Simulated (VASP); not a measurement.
Here is a VASP 6.6.1 calculation.

INCAR

```
SYSTEM = MgO
PREC = Accurate
ENCUT = 520
EDIFF = 1E-7
ISMEAR = 0
SIGMA = 0.05
LREAL = .False.
LASPH = .True.
NELM = 100
ALGO = Normal
ISIF = 2
LWAVE = .False.
LCHARG = .False.
GGA = PE
NBANDS = 36
```

The input KPOINTS:

```
Automatic mesh
0
Gamma
  7 7 2
  0 0 0
```

The input POSCAR:

```
MgO
1.0
   -3.5213164963      0.0000000000      0.0000000000
   -1.7606582481     -3.0495495406      0.0000000000
   -3.2278734549     -2.0330330271     12.7181472718
Mg O
6 6
Direct
    0.6180458333      0.6111000000      0.0833500000
    0.4236013889      0.3888777778      0.4166833333
    0.2291569444      0.1666555556      0.7500166667
   -0.2013986111     -0.2777888889      0.9166833333
    0.1874902778      0.1666555556      0.2500166667
   -0.0069541667     -0.0555666667      0.5833500000
    0.1319347222      0.0555444444      0.9166833333
    0.5208236111      0.4999888889      0.2500166667
    0.3263791667      0.2777666667      0.5833500000
    0.2847125000      0.2777666667      0.0833500000
    0.0902680556      0.0555444444      0.4166833333
   -0.1041763889     -0.1666777778      0.7500166667
```

Potentials or basis: VASP PAW PBE potentials, release 64 (Mg, O).

Run with:

```bash
$ cat potpaw_PBE.64/Mg/POTCAR potpaw_PBE.64/O/POTCAR > POTCAR
$ mpirun -np 1 vasp_std > vasp.out
```

Problem. Predict the band gap on the k mesh.

Solution. 2.73 eV.

Problem. Predict the largest force.

Solution. 4.564 eV/Å.

Problem. Estimate the pressure.

Solution. 0.2 GPa.

Forces in eV/Å, atoms in the order of the input:
```
Mg   0.906 -0.032  4.473
Mg  -0.001  0.000  0.001
Mg   0.000  0.004 -0.026
Mg  -0.906  0.032 -4.473
Mg   0.000 -0.004  0.026
Mg   0.001  0.000 -0.001
O    0.070  0.123 -0.114
O   -0.018 -0.003 -0.010
O    0.001  0.000 -0.002
O   -0.070 -0.123  0.114
O   -0.001  0.000  0.002
O    0.018  0.003  0.010
```

Caveat: the cell differs from its parent crystal (the part above a cut slid along it); the stress differs along the axes, from -5 to 11 GPa; forces of over 1 eV/Å act on the atoms, so gaps and moduli don't describe the material at rest. A k mesh can miss the band edges.

The PBE single point behind this (12 atoms in its input) took 10 min of wall time on one MPI rank of Intel Xeon 8259CL. The host was shared with other jobs, which can slow a run.
